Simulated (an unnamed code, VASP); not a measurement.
**Pt: VASP beside the unnamed code**

INCAR

```
ALGO = Fast
EDIFF = 1E-7
ENCUT = 520
GGA = PS
ISIF = 2
ISMEAR = 0
LASPH = T
LCHARG = F
LREAL = F
LWAVE = F
NBANDS = 17
NELM = 80
PREC = Accurate
SIGMA = 0.15
```

The input KPOINTS:

```
k-points
0
Gamma
  24 24 26
```

Contents of POSCAR:

```
Pt
1.0
    0.0000000000     -1.9590303455     -1.9590303455
   -1.9590303455      0.0000000000     -1.9590303455
    1.9590303455      1.9590303455     -3.9180606911
Pt
2
Direct
    0.4781192742      0.4781192742      0.4999983697
    0.0218807258      0.0218807258      0.0000016303
```

Input for the unnamed code:

```yaml
crystal:
  lattice:
    - [0.0, -1.9590303455, -1.9590303455]
    - [-1.9590303455, 0.0, -1.9590303455]
    - [1.9590303455, 1.9590303455, -3.9180606911]
  atoms:
    - { symbol: Pt, position: [0.4781192742, 0.4781192742, 0.4999983697] }
    - { symbol: Pt, position: [0.0218807258, 0.0218807258, 1.6303e-06] }
basis:
  ecutwfc: 420
kpoints:
  mp_grid: { grid: [24, 24, 26] }
hamiltonian:
  xc: pbesol
scf:
  occupations: { method: gaussian, width: 0.15 }
output:
  forces: true
  stress: true
  eigenvalues: true
```

Change from the starting cell: mode 4 (95.6 1/cm) frozen in, largest displacement +0.105 Å.

Alike in both runs: task single point; functional PBEsol; k mesh 24 × 24 × 26; occupations gaussian, width 0.15 eV; no spin polarisation.

|  | VASP | unnamed code |
| --- | --- | --- |
| version | VASP 6.6.1 | unnamed code |
| potentials or method | VASP PAW PBE potentials, release 64 (Pt) | scalar-relativistic, plane waves, PAW |
| plane-wave cutoff (eV) | 520 | 420 |
| valence electrons in the cell | 20 | 36 |

The unnamed code gave:

| Quantity | Value |
| --- | --- |
| gap on the k mesh at the Fermi level (eV) | none |
| pressure (GPa) | 1.4 |
| traceless stress, the component that is largest in VASP (GPa) | 2.19 |
| rms of the force components (eV/Å) | 0.331 |

Question: What did VASP give for the same quantities?

Answer: gap on the k mesh at the Fermi level (eV): none; pressure (GPa): 0.9; traceless stress, the component that is largest in VASP (GPa): 2.17; rms of the force components (eV/Å): 0.329.

VASP's potentials were made for PBE, not for PBEsol. Atom by atom the forces differ by 0.002 eV/Å (rms over components). A gap of «none» marks a metal or a gap that the smearing closes. VASP's potentials hold 20 valence electrons a cell and the unnamed code's 36, so a difference there can come from the potentials and not from the codes.

Spin-orbit coupling is off throughout.

Cost of the runs:

|  | VASP | unnamed code |
| --- | --- | --- |
| wall time | not given | 46 s |
| run on | 1 core | 2 threads |
| processor | virtual AMD Turin | Intel Xeon Platinum 8375C (Ice Lake) |
| launch command | `mpirun -np 1 vasp_std > vasp.out` | `dft run input.yaml --threads 2 --pin off --max-ram 5120MiB --backend cpu --events-out ev --progress --plain --runs-dir out` |

Each run was timed once on a host shared with other jobs, which can slow it. A run may also have computed things that aren't shown. The unnamed code was a development build.
